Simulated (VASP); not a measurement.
Input of a VASP 6.6.1 run:

INCAR

```
PREC = Accurate
ENCUT = 520
EDIFF = 1E-6
ISMEAR = -1
SIGMA = 0.1
LREAL = F
LASPH = T
NELM = 60
ALGO = Normal
ISIF = 2
LWAVE = F
LCHARG = T
GGA = PE
LELF = T
LVHAR = T
NBANDS = 17
```

KPOINTS

```
regular mesh
0
Gamma
  16 16 9
```

Contents of POSCAR:

```
Ni
1.0
    2.3788793544      0.0000000000      0.0000000000
   -1.1894396772      2.0601699534      0.0000000000
    0.0000000000      0.0000000000      3.9123300259
Ni
2
Direct
    0.3333333333      0.6666666667      0.2500000000
    0.6666666667      0.3333333333      0.7500000000
```

Potentials or basis: VASP PAW PBE potentials, release 64 (Ni).

The run is started by

```console
$ cat potpaw_PBE.64/Ni/POTCAR > POTCAR
$ mpirun -np 1 vasp_std > vasp.out
```

Problem. What does it give for the pressure?

Solution. 34.1 GPa.

Problem. Estimate the band gap on the k mesh.

Solution. Zero (band 10 reaches 11.29 eV, above the bottom of band 11 at 10.70 eV).

Caveat: the run has no spin polarisation. Spin polarisation is off, so any magnetic state and its effect on volume and gap are missing.

Cost: the PBE single point behind this (2 atoms in its input) took 18 s on one MPI rank of Intel Xeon 6975P-C (Granite Rapids). The host was shared with other jobs.
